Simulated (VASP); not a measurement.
# In2SbAs (Pmm2) in VASP: a series of runs

The runs below take In2SbAs through single point, with PBE.

Program: VASP 6.6.1. These are calculated values, not measurements. Logs are shortened: lines on timing, memory, paths and dates and some standing lists are left out, and cuts for length are marked.

### Step 1. The cell of the first run

The structure is orthorhombic, space group Pmm2 (No. 25). The conventional cell has a = 2.961 Å, b = 5.699 Å, c = 6.221 Å, α = 90.00°, β = 90.00°, γ = 90.00°. In (site symmetry mm2) has 2 Sb at 2.95 Å and 4 In at 2.96 to 3.11 Å and 2 As at 3.68 Å within 3.9 Å. Within 3.9 Å of In (site symmetry mm2) lie 2 As at 2.95 Å and 4 In at 2.96 to 3.11 Å and 2 Sb at 3.68 Å. Sb (site symmetry mm2) has 4 In at 2.95 to 3.68 Å and 2 Sb at 2.96 Å and 2 As at 3.11 Å within 3.9 Å. As (site symmetry mm2) has 4 In at 2.95 to 3.68 Å and 2 As at 2.96 Å and 2 Sb at 3.11 Å within 3.9 Å.

### Step 2. Single point, PBE

The input, INCAR:

```
SYSTEM = In2SbAs
PREC = Accurate
ENCUT = 500
EDIFF = 1E-6
ISMEAR = 0
SIGMA = 0.1
LREAL = .FALSE.
LASPH = .TRUE.
NELM = 120
ALGO = Normal
ISIF = 2
LWAVE = .FALSE.
LCHARG = .FALSE.
GGA = PE
NBANDS = 26
GGA_COMPAT = .FALSE.
```

The input, KPOINTS:

```
regular mesh
0
G
  6 4 4
  0 0 0
```

The input, POSCAR:

```
In2SbAs
1.0
    2.9611824900      0.0000000000      0.0000000000
    0.0000000000      5.6991859600      0.0000000000
    0.0000000000      0.0000000000      6.2206137300
In Sb As
2 1 1
Direct
    0.0000000000      0.0000000000      0.0000000000
    0.0000000000      0.0000000000      0.5000000000
    0.0000000000      0.5000000000      0.8750000000
    0.0000000000      0.5000000000      0.3750000000
```

Potentials or basis: VASP PAW PBE potentials, release 64 (In_d, Sb, As).

On the command line:

```bash
$ cat potpaw_PBE.64/In_d/POTCAR potpaw_PBE.64/Sb/POTCAR potpaw_PBE.64/As/POTCAR > POTCAR
$ mpirun -np 1 vasp_std > vasp.out
```

OUTCAR:

```text
SYSTEM = In2SbAs
   PREC = Accurate
   ENCUT = 500
   EDIFF = 1E-6
   ISMEAR = 0
   LREAL = .FALSE.
   LASPH = .TRUE.
   NELM = 120
   ISIF = 2
   GGA = PE

 ion  position               nearest neighbor table
   1  0.000  0.000  0.000-   3 2.95   3 2.95   2 3.11   2 3.11
   2  0.000  0.000  0.500-   4 2.95   4 2.95   1 3.11   1 3.11   3 3.68   3 3.68
   3  0.000  0.500  0.875-   1 2.95   1 2.95   4 3.11   4 3.11   2 3.68   2 3.68
   4  0.000  0.500  0.375-   2 2.95   2 2.95   3 3.11   3 3.11

  LATTYP: Found a simple orthorhombic cell.
 ALAT       =     2.9611824900
 B/A-ratio  =     1.9246317913
 C/A-ratio  =     2.1007194764

  Lattice vectors:

 A1 = (   2.9611824900,   0.0000000000,   0.0000000000)
 A2 = (   0.0000000000,   5.6991859600,   0.0000000000)
 A3 = (   0.0000000000,   0.0000000000,   6.2206137300)

Analysis of symmetry for initial positions (statically):
=====================================================================
 Subroutine PRICEL returns:
 Original cell was already a primitive cell.

 Routine SETGRP: Setting up the symmetry group for a
 simple orthorhombic supercell.

 Subroutine GETGRP returns: Found  4 space group operations
 (whereof  4 operations were pure point group operations)
 out of a pool of  8 trial point group operations.

The static configuration has the point symmetry C_2v.

Analysis of symmetry for dynamics (positions and initial velocities):
=====================================================================
 Subroutine PRICEL returns:
 Original cell was already a primitive cell.

 Routine SETGRP: Setting up the symmetry group for a
 simple orthorhombic supercell.

 Subroutine GETGRP returns: Found  4 space group operations
 (whereof  4 operations were pure point group operations)
 out of a pool of  8 trial point group operations.

The dynamic configuration has the point symmetry C_2v.

 Subroutine INISYM returns: Found  4 space group operations
 (whereof  4 operations are pure point group operations),
 and found     1 'primitive' translations

----------------------------------------------------------------------------------------

                                     Primitive cell

  volume of cell :     104.9811

  direct lattice vectors                    reciprocal lattice vectors
     2.961182490  0.000000000  0.000000000     0.337702929  0.000000000  0.000000000
     0.000000000  5.699185960  0.000000000     0.000000000  0.175463655  0.000000000
     0.000000000  0.000000000  6.220613730     0.000000000  0.000000000  0.160755842

[... 88 lines left out ...]
   LREAL  =      F    real-space projection
   EDIFFG = 0.1E-04   stopping-criterion for IOM
   NSW    =      0    number of steps for IOM
   IBRION =     -1    ionic relax: 0-MD 1-quasi-New 2-CG
   NFREE  =      0    steps in history (QN), initial steepest desc. (CG)
   ISIF   =      2    stress and relaxation
   ISYM   =      2    0-nonsym 1-usesym 2-fastsym
   POTIM  = 0.5000    time-step for ionic-motion
   TEBEG  =    0.0;   TEEND  =   0.0 temperature during run
   PSTRESS=    0.0 pullay stress
   NELECT =      36.0000    total number of electrons
   NUPDOWN=      -1.0000    fix difference up-down
   EMIN   =  10.00;   EMAX   =-10.00  energy-range for DOS
   EFERMI =   0.00;   METHOD = LEGACY
   ISMEAR =     0;   SIGMA  =   0.10  broadening in eV -4-tet -1-fermi 0-gaus
   EFERMI_NEDOS =   21; number of points for ismear=-14 and -15
   IALGO  =     38    algorithm
   IMIX   =      4    mixing-type and parameters
     AMIX     =   0.40;   BMIX     =  1.00
     AMIX_MAG =   1.60;   BMIX_MAG =  1.00
  volume/ion in A,a.u.               =      26.25       177.11
  Fermi-wavevector in a.u.,A,eV,Ry     =   1.145879  2.165396 17.864962  1.313038
  Thomas-Fermi vector in A             =   2.282565
   LORBIT       =      0    0 simple, 1 ext, 2 COOP (PROOUT), +10 PAW based schemes
   GGA     = PE    functional components
   LHFCALC =     F    Hartree Fock is set to
   AEXX    =    0.0000 exact exchange contribution
   IVDW    =     0    specifies the selected vdW correction
   LEPSILON=     F    determine dielectric tensor
   LRPA    =     F    only Hartree local field effects (RPA)
 non-spin polarized calculation
 Gauss-broadening in eV      SIGMA  =   0.10
  energy-cutoff  :      500.00
  volume of cell :      104.98
 maximum number of plane-waves:      2693
 NGX is ok and might be reduce to    24
   NGX = 11   NGY = 21   NGZ = 23

 number of electron      35.9999984 magnetization

 Free energy of the ion-electron system (eV)
  ---------------------------------------------------
  ext. energy  EPLUGINS =         0.00000000
  ---------------------------------------------------
  free energy    TOTEN  =       -13.49217836 eV

  energy without entropy =      -13.47949524  energy(sigma->0) =      -13.48583680

 E-fermi :   6.7338     XC(G=0):  -9.9531

 val. band max:        6.7107780556   @ k =   0.5000   0.2500   0.0000
 cond. band min:       6.7511548592   @ k =   0.5000   0.2500   0.5000
 fundamental gap:      0.0403768036
 Fermi energy:         6.7337610202

 k-point     1 :       0.0000    0.0000    0.0000
  band No.  band energies     occupation
      1      -8.4008      2.00000
      2      -8.2608      2.00000
      3      -8.1565      2.00000
      4      -8.0289      2.00000
      5      -7.8011      2.00000
      6      -7.7810      2.00000
[... 685 lines left out ...]
     25      11.6280      0.00000
     26      12.0152      0.00000

 [... further k-points ...]

------------------------ aborting loop because EDIFF is reached ----------------------------------------

  FORCE on cell =-STRESS in cart. coord.  units (eV):
  Direction    XX          YY          ZZ          XY          YZ          ZX
  --------------------------------------------------------------------------------------
  -------------------------------------------------------------------------------------
  Total       -0.1417896      1.5689645      0.6560428      0.0000000      0.0000000      0.0000000
  in kB       -2.1639332     23.9448686     10.0122461      0.0000000      0.0000000      0.0000000
  external PRESSURE =      10.5977271 kB  Pullay stress =       0.0000000 kB

 VOLUME and BASIS-vectors are now :
 -----------------------------------------------------------------------------
  energy-cutoff  :      500.00
  volume of cell :      104.98
      direct lattice vectors                 reciprocal lattice vectors
     2.961182490  0.000000000  0.000000000     0.337702929  0.000000000  0.000000000
     0.000000000  5.699185960  0.000000000     0.000000000  0.175463655  0.000000000
     0.000000000  0.000000000  6.220613730     0.000000000  0.000000000  0.160755842

 POSITION                                       TOTAL-FORCE (eV/Angst)
 -----------------------------------------------------------------------------------
      0.00000      0.00000      0.00000         0.000000      0.000000      0.201771
      0.00000      0.00000      3.11031         0.000000      0.000000     -0.077385
      0.00000      2.84959      5.44304         0.000000      0.000000     -0.176391
      0.00000      2.84959      2.33273         0.000000      0.000000      0.052005
 -----------------------------------------------------------------------------------
    total drift:                               -0.000000     -0.000000      0.000189

  FREE ENERGIE OF THE ION-ELECTRON SYSTEM (eV)
  ---------------------------------------------------
  free  energy   TOTEN  =       -13.4921783555 eV

  energy  without entropy=      -13.4794952421  energy(sigma->0) =      -13.48583680
```

OSZICAR:

```text
N       E                     dE             d eps       ncg     rms          rms(c)
DAV:   1     0.289673423257E+03    0.28967E+03   -0.15699E+04  1872   0.150E+03
DAV:   2     0.128163486936E+02   -0.27686E+03   -0.26989E+03  1914   0.366E+02
DAV:   3    -0.125405551034E+02   -0.25357E+02   -0.24921E+02  2402   0.124E+02
DAV:   4    -0.135108921086E+02   -0.97034E+00   -0.96170E+00  2236   0.252E+01
DAV:   5    -0.135616796861E+02   -0.50788E-01   -0.50780E-01  3026   0.530E+00    0.458E+00
DAV:   6    -0.134971763244E+02    0.64503E-01   -0.15413E-01  2512   0.518E+00    0.258E+00
DAV:   7    -0.134918843324E+02    0.52920E-02   -0.55472E-02  2488   0.252E+00    0.461E-01
DAV:   8    -0.134919133210E+02   -0.28989E-04   -0.42473E-03  2356   0.810E-01    0.187E-01
DAV:   9    -0.134921720958E+02   -0.25877E-03   -0.99540E-04  2264   0.272E-01    0.597E-02
DAV:  10    -0.134921769798E+02   -0.48840E-05   -0.53496E-05  2630   0.759E-02    0.315E-02
DAV:  11    -0.134921789444E+02   -0.19646E-05   -0.12883E-05  2172   0.340E-02    0.453E-03
DAV:  12    -0.134921783555E+02    0.58882E-06   -0.11745E-06  1276   0.127E-02
   1 F= -.13492178E+02 E0= -.13485837E+02  d E =-.126831E-01
```

stdout:

```text
POSCAR found type information on POSCAR InSbAs
 POSCAR found :  3 types and       4 ions
 scaLAPACK will be used
 LDA part: xc-table for (Slater+PW92), standard interpolation
 POSCAR, INCAR and KPOINTS ok, starting setup
 FFT: planning ... GRIDC
 FFT: planning ... GRID_SOFT
 FFT: planning ... GRID
 WAVECAR not read
 entering main loop
```

It took 64 s on 1 thread of Oxide Virtual Turin-like, shared host; peak memory 0.23 GiB.

Results:

| Quantity | Value |
| --- | --- |
| Free energy | -13.4922 eV |
| Pressure | 1.1 GPa |
| Largest force | 0.202 eV/Å |
| Band gap on the k mesh | zero (bands 18 and 19 overlap by 2.44 eV) |

Forces in eV/Å, atoms in the order of the input:
```
In   0.000  0.000  0.202
In   0.000  0.000 -0.077
Sb   0.000  0.000 -0.176
As   0.000  0.000  0.052
```

Caveat: spin-orbit coupling is left out, which moves the levels of the heavy elements.

### Step 3. Single point, PBE

This run uses another cell than the first one, of 28.21 Å³/atom.

INCAR is that of step 2.

The input, KPOINTS:

```
Automatic mesh
0
G
  16 8 8
  0 0 0
```

The input, POSCAR:

```
In2SbAs
1.0
    3.0037744276      0.0000000000      0.0000000000
    0.0000000000      6.0311032654      0.0000000000
    0.0000000000      0.0000000000      6.2291621063
In Sb As
2 1 1
Direct
    0.0000000000      0.0000000000     -0.0358228398
    0.0000000000      0.0000000000      0.4596665055
    0.0000000000      0.5000000000      0.8771767791
    0.0000000000      0.5000000000      0.4489795551
```

Potentials or basis: VASP PAW PBE potentials, release 64 (In_d, Sb, As).

On the command line:

```bash
$ cat potpaw_PBE.64/In_d/POTCAR potpaw_PBE.64/Sb/POTCAR potpaw_PBE.64/As/POTCAR > POTCAR
$ mpirun -np 1 vasp_std > vasp.out
```

Wall time 6.1 min (1 thread of Oxide Virtual Turin-like, shared host); peak memory 0.67 GiB.

The run converged. Its results:

```
Free energy            : -13.5428 eV
Pressure               : 0.0 GPa
Largest force          : 0.034 eV/Å
Band gap on the k mesh : zero (bands 18 and 19 overlap by 2.13 eV)
```

Forces on the atoms (eV/Å):
```
In   0.000  0.000  0.000
In   0.000  0.000  0.003
Sb   0.000  0.000  0.032
As   0.000  0.000 -0.034
```

Stress tensor (GPa, compression positive):
```
 0.04  0.00  0.00
 0.00 -0.03  0.00
 0.00  0.00  0.10
```

Levels at points of the mesh, in eV from the Fermi level:
```tsv
k point	band 16	band 17	band 18	band 19	band 20	band 21
(0.00, 0.00, 0.00)	-3.39	-2.26	-1.57	2.86	3.58	3.72
(0.50, 0.00, 0.00)	-2.22	-2.17	-1.54	-0.07	0.77	0.87
(0.00, 0.50, 0.00)	-2.61	-0.73	0.48	1.64	3.07	3.67
(0.50, 0.50, 0.00)	-2.36	-2.34	-1.52	0.21	0.33	1.86
(0.00, 0.00, 0.50)	-3.20	-2.34	-0.20	2.87	3.10	3.73
(0.50, 0.00, 0.50)	-2.06	-1.77	-0.85	-0.61	-0.48	-0.28
(0.00, 0.50, 0.50)	-0.44	-0.06	0.04	1.29	1.78	2.04
(0.50, 0.50, 0.50)	-3.14	-1.44	-1.29	-0.38	1.88	2.51
```

Caveat: spin-orbit coupling is left out, which moves the levels of the heavy elements.

### Step 4. Single point, PBE

This run uses another cell than the first one, of 28.21 Å³/atom.

The input, INCAR:

```
  PREC = Accurate
  ENCUT = 500
  EDIFF = 1E-6
  ISMEAR = 0
  SIGMA = 0.1
  LREAL = False
  LASPH = True
  NELM = 120
  ALGO = Normal
  ISIF = 2
  LWAVE = False
  LCHARG = False
  GGA = PE
  NBANDS = 26
  GGA_COMPAT = False
```

The input, KPOINTS:

```
Automatic mesh
0
Gamma
  16 8 8
```

POSCAR is that of step 3.

On the command line:

```bash
$ cat potpaw_PBE.64/In_d/POTCAR potpaw_PBE.64/Sb/POTCAR potpaw_PBE.64/As/POTCAR > POTCAR
$ mpirun -np 1 vasp_std > vasp.out
```

It took 7.5 min on 1 thread of Oxide Virtual Turin-like, shared host; peak memory 0.67 GiB.

The run converged. Its results:

```
Free energy            : -13.5428 eV
Pressure               : 0.0 GPa
Largest force          : 0.034 eV/Å
Band gap on the k mesh : zero (bands 18 and 19 overlap by 2.13 eV)
```

Forces in eV/Å, atoms in the order of the input:
```
In   0.000  0.000  0.000
In   0.000  0.000  0.003
Sb   0.000  0.000  0.032
As   0.000  0.000 -0.034
```

Stress tensor (GPa, compression positive):
```
 0.04  0.00  0.00
 0.00 -0.03  0.00
 0.00  0.00  0.10
```

Levels at points of the mesh, in eV from the Fermi level:
```csv
k point,band 14,band 15,band 16,band 17,band 18,band 19,band 20,band 21,band 22,band 23
"(0.00, 0.00, 0.00)",-4.65,-4.55,-3.39,-2.26,-1.57,2.86,3.58,3.72,5.56,6.23
"(0.50, 0.00, 0.00)",-3.31,-2.81,-2.22,-2.17,-1.54,-0.07,0.77,0.87,1.20,3.33
"(0.00, 0.50, 0.00)",-4.95,-4.41,-2.61,-0.73,0.48,1.64,3.07,3.67,3.84,6.39
"(0.50, 0.50, 0.00)",-4.59,-2.58,-2.36,-2.34,-1.52,0.21,0.33,1.86,3.53,3.68
"(0.00, 0.00, 0.50)",-5.83,-4.04,-3.20,-2.34,-0.20,2.87,3.10,3.73,4.92,5.87
"(0.50, 0.00, 0.50)",-3.50,-2.22,-2.06,-1.77,-0.85,-0.61,-0.48,-0.28,2.38,3.83
"(0.00, 0.50, 0.50)",-7.00,-2.32,-0.44,-0.06,0.04,1.29,1.78,2.04,2.56,3.81
"(0.50, 0.50, 0.50)",-3.86,-3.48,-3.14,-1.44,-1.29,-0.38,1.88,2.51,2.71,4.30
```

Caveat: spin-orbit coupling is left out, which moves the levels of the heavy elements.

The gap in the log of VASP goes by the Fermi energy; the results here count the filled bands.